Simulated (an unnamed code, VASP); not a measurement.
ScAgC4N4 in VASP and in the unnamed code

File INCAR:

```
  PREC = Accurate
  ENCUT = 600
  EDIFF = 1E-7
  ISMEAR = 0
  SIGMA = 0.1
  LREAL = False
  LASPH = True
  NELM = 60
  ALGO = Normal
  ISIF = 3
  LWAVE = False
  LCHARG = False
  GGA = PE
  IBRION = 2
  NSW = 90
  EDIFFG = -0.04
```

Contents of KPOINTS:

```
regular mesh
0
Gamma
  4 4 2
```

Contents of POSCAR:

```
ScAgC4N4
1.0
    3.7561512200     -4.0311470800      0.0000000000
    3.7561512200      4.0311470800      0.0000000000
    0.0000000000      0.0000000000      7.5123024400
Sc Ag C N
1 1 4 4
Direct
    0.0000000000      0.0000000000      0.0000000000
    0.5000000000      0.5000000000      0.5000000000
    0.8096762000      0.8096762000      0.8096762000
    0.1903238000      0.1903238000      0.1903238000
    0.8096762000      0.8096762000      0.1903238000
    0.1903238000      0.1903238000      0.8096762000
    0.6995481900      0.6995481900      0.6995481900
    0.3004518100      0.3004518100      0.3004518100
    0.6995481900      0.6995481900      0.3004518100
    0.3004518100      0.3004518100      0.6995481900
```

Input for the unnamed code:

```yaml
crystal:
  lattice:
    - [3.75615122, -4.03114708, 0.0]
    - [3.75615122, 4.03114708, 0.0]
    - [0.0, 0.0, 7.51230244]
  atoms:
    - { symbol: Sc, position: [0.0, 0.0, 0.0] }
    - { symbol: Ag, position: [0.5, 0.5, 0.5] }
    - { symbol: C, position: [0.8096762, 0.8096762, 0.8096762] }
    - { symbol: C, position: [0.1903238, 0.1903238, 0.1903238] }
    - { symbol: C, position: [0.8096762, 0.8096762, 0.1903238] }
    - { symbol: C, position: [0.1903238, 0.1903238, 0.8096762] }
    - { symbol: "N", position: [0.69954819, 0.69954819, 0.69954819] }
    - { symbol: "N", position: [0.30045181, 0.30045181, 0.30045181] }
    - { symbol: "N", position: [0.69954819, 0.69954819, 0.30045181] }
    - { symbol: "N", position: [0.30045181, 0.30045181, 0.69954819] }
basis:
  ecutwfc: 420
kpoints:
  mp_grid: { grid: [4, 4, 2] }
hamiltonian:
  xc: pbe
scf:
  occupations: { method: gaussian, width: 0.1 }
  lower_state_search: "off"
output:
  forces: true
  stress: true
  eigenvalues: true
relax:
  adjacent_minimum: "off"
  f_tol: 0.04
  max_steps: 70
  cell: { stress_tol: 0.4 }
```

Alike in both runs: task relaxation of cell and atoms; functional PBE; k mesh 4 × 4 × 2; occupations gaussian, width 0.1 eV; no spin polarisation.

|  | VASP | unnamed code |
| --- | --- | --- |
| version | VASP 6.6.1 | unnamed code |
| potentials or method | VASP PAW PBE potentials, release 64 (Sc_sv, Ag, C, N) | scalar-relativistic, plane waves, PAW |
| plane-wave cutoff (eV) | 600 | 420 |
| valence electrons in the cell | 58 | 66 |

```csv
,VASP,unnamed code,unnamed code less VASP
"gap on the k mesh at the Fermi level, each at its own relaxed structure (eV)",0.42,0.43,+0.014
relaxed volume (Å³/atom),24.82,25.38,+0.567
relaxed length of the cell vector where the two differ most in proportion (Å),7.825,7.924,+0.0982
```

VASP's potentials hold 58 valence electrons a cell and the unnamed code's 66, so a difference there can come from the potentials and not from the codes.

Noted on VASP's run: the standard files for N, O and F lose accuracy on very short bonds.

How long it took:

- unnamed code: 66 s of wall time on 1 thread of an AMD EPYC 7B13 (Zen 3), started by `dft run input.yaml --threads 1 --pin off --max-ram 2560MiB --backend cpu --events-out ev --progress --plain --runs-dir out`.

Each run was timed once on a shared host, so it is rough. The unnamed code's time covers its whole relaxation, of 9 steps. The unnamed code was a development build. These times show the scale of the cost.
